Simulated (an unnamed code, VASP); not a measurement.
# One calculation of F, two programs

The input INCAR:

```
SYSTEM = F
PREC = Accurate
ENCUT = 520
EDIFF = 1E-7
ISMEAR = 0
SIGMA = 0.05
LREAL = .False.
LASPH = .True.
NELM = 100
ALGO = Normal
ISIF = 2
LWAVE = .False.
LCHARG = .False.
GGA = PE
IVDW = 12
NBANDS = 22
```

Contents of KPOINTS:

```
regular mesh
0
Gamma
  8 8 4
  0 0 0
```

POSCAR

```
F
1.0
    2.9439803403     -1.8711787315      0.3106868837
    2.9439803403      1.8711787315      0.3106868837
   -0.8733179571      0.0000000000      7.0481604674
F
4
Direct
    0.9138648456      0.5855481450      0.0855879396
    0.4144518550      0.0861351544      0.4144120604
    0.0861351544      0.4144518550      0.9144120604
    0.5855481450      0.9138648456      0.5855879396
```

Input for the unnamed code:

```yaml
crystal:
  lattice:
    - [2.9439803403, -1.8711787315, 0.3106868837]
    - [2.9439803403, 1.8711787315, 0.3106868837]
    - [-0.8733179571, 0.0, 7.0481604674]
  atoms:
    - { symbol: F, position: [0.9138648456, 0.585548145, 0.0855879396] }
    - { symbol: F, position: [0.414451855, 0.0861351544, 0.4144120604] }
    - { symbol: F, position: [0.0861351544, 0.414451855, 0.9144120604] }
    - { symbol: F, position: [0.585548145, 0.9138648456, 0.5855879396] }
basis:
  ecutwfc: 520.0
kpoints:
  mp_grid: { grid: [8, 8, 4] }
hamiltonian:
  xc: pbe
  dispersion: d3bj
scf:
  occupations: { method: gaussian, width: 0.05 }
output:
  forces: true
  stress: true
  eigenvalues: true
```

Alike in both runs: task single point; functional PBE; dispersion D3(BJ); k mesh 8 × 8 × 4; occupations gaussian, width 0.05 eV; no spin polarisation.

```csv
,VASP,unnamed code
version,VASP 6.6.1,unnamed code
potentials or method,"VASP PAW PBE potentials, release 64 (F)","scalar-relativistic, plane waves, PAW"
plane-wave cutoff (eV),520,520
valence electrons in the cell,28,28
```

The unnamed code gave:

| Property | Result |
| --- | --- |
| gap on the k mesh at the Fermi level (eV) | 3.67 |
| least direct gap on the mesh (eV) | 3.67 |
| pressure (GPa) | 2.8 |
| traceless stress, the component that is largest in VASP (GPa) | 3.87 |
| rms of the force components (eV/Å) | 0.931 |

What did VASP give for the same quantities?

gap on the k mesh at the Fermi level (eV): 3.59; least direct gap on the mesh (eV): 3.59; pressure (GPa): 3.2; traceless stress, the component that is largest in VASP (GPa): 5.00; rms of the force components (eV/Å): 1.190.

Atom by atom the forces differ by 0.259 eV/Å (rms over components).

Run times:

|  | unnamed code | VASP |
| --- | --- | --- |
| wall time | 4.8 s | not given |
| run on | 1 thread | 1 core |
| processor | Arm Neoverse V2 | Intel Xeon 6975P-C (Granite Rapids) |
| launch command | `dft run input.yaml --threads 1 --pin off --max-ram 2048MiB --backend cpu --events-out ev --progress --plain --runs-dir out` | `mpirun -np 1 vasp_std > vasp.out` |

Each run was timed once on a shared host, so it is rough. A time includes anything else that the run computed. The unnamed code was a development build.
